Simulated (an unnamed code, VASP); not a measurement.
One calculation of Mn2ZnAs2, two programs

The input POSCAR:

```
Mn2ZnAs2
1.0
    4.1597240000      0.0000000000      0.0000000000
   -2.0798620000      3.6024280000      0.0000000000
    0.0000000000      0.0000000000      6.6693590000
Mn As Zn
2 2 1
Direct
    0.3333000000      0.6667000000      0.3694400000
    0.6667000000      0.3333000000      0.6305600000
    0.3333000000      0.6667000000      0.7679300000
    0.6667000000      0.3333000000      0.2320700000
    0.0000000000      0.0000000000      0.0000000000
```

The input INCAR.step1:

```
PREC = Accurate
ENCUT = 400
EDIFF = 1E-5
ISMEAR = 0
SIGMA = 0.1749
LREAL = False
LASPH = True
NELM = 200
ALGO = Normal
ISIF = 2
LWAVE = True
LCHARG = False
ISPIN = 2
MAGMOM = 4.36 4.36 0 0 0
LORBIT = 11
LMAXMIX = 4
GGA = PE
NBANDS = 36
GGA_COMPAT = False
```

The input INCAR.step2:

```
PREC = Accurate
ENCUT = 400
EDIFF = 1E-6
ISMEAR = 0
SIGMA = 0.1749
LREAL = False
LASPH = True
NELM = 200
ALGO = Normal
ISIF = 2
LWAVE = False
LCHARG = False
ISPIN = 2
MAGMOM = 4.36 4.36 0 0 0
LORBIT = 11
LMAXMIX = 4
GGA = PE
LHFCALC = True
HFSCREEN = 0.2079
PRECFOCK = Normal
ISTART = 1
NBANDS = 36
GGA_COMPAT = False
```

Contents of KPOINTS:

```
Automatic mesh
0
Gamma
  3 3 2
```

Input for the unnamed code:

```yaml
crystal:
  lattice:
    - [4.159724, 0.0, 0.0]
    - [-2.079862, 3.602428, 0.0]
    - [0.0, 0.0, 6.669359]
  atoms:
    - { symbol: Mn, position: [0.3333, 0.6667, 0.36944], spin: 4.36 }
    - { symbol: Mn, position: [0.6667, 0.3333, 0.63056], spin: 4.36 }
    - { symbol: As, position: [0.3333, 0.6667, 0.76793] }
    - { symbol: As, position: [0.6667, 0.3333, 0.23207] }
    - { symbol: Zn, position: [0.0, 0.0, 0.0] }
kpoints:
  mp_grid: { grid: [3, 3, 2], shift: [0, 0, 0] }
magnetization:
  spin_polarized: true
scf:
  occupations: { method: gaussian, width: 0.1749 }
hamiltonian:
  pseudopotentials: { kind: paw }
  xc: hse06
basis:
  ecutwfc: 420
  fft_grid_basis: typed
output:
  forces: true
  stress: true
  eigenvalues: true
  bader: true
  populations: true
  elf: true
  write_potential: true
  volumetric_format: npy
  dos:
    e_range: [-12, 8]
    de: 0.05
    projected: { site_lists: { As: [As], Mn: [Mn], Zn: [Zn] } }
    method: { smearing: { sigma: 0.1, scheme: gaussian } }
```

Alike in both runs: task single point; functional HSE06; k mesh 3 × 3 × 2; occupations gaussian, width 0.1749 eV; collinear spin.

|  | VASP | unnamed code |
| --- | --- | --- |
| version | VASP 6.6.1 | unnamed code |
| potentials or method | VASP PAW PBE potentials, release 64 (Mn_pv, As, Zn) | PAW plane waves |
| plane-wave cutoff (eV) | 400 | 420 |
| valence electrons in the cell | 48 | 72 |

VASP gave:

| Property | Result |
| --- | --- |
| pressure (GPa) | 0.6 |
| traceless stress, the component that is largest in VASP (GPa) | -0.58 |
| rms of the force components (eV/Å) | 0.121 |
| net moment per atom (μB) | 1.95 |
| size of the moment on the site where the two differ most (μB) | 4.43 |

Task: What did the unnamed code give for the same quantities?

Result: Pressure (GPa): 1.2; traceless stress, the component that is largest in VASP (GPa): -0.60; rms of the force components (eV/Å): 0.118; net moment per atom (μB): 1.94; size of the moment on the site where the two differ most (μB): 4.36.

Site moments also hang on the region over which each program counts them. Atom by atom the forces differ by 0.003 eV/Å (rms over components). The functional is the same, so the differences come from potentials, cutoffs and numerics. VASP's potentials hold 48 valence electrons a cell and the unnamed code's 72, so a difference there can come from the potentials and not from the codes. The unnamed code's warnings: filled band counts differ across k points, stability check not made, stress exchange threshold loose, stress scf threshold loose.

The k mesh is coarse, so the values compare programs but aren't converged.
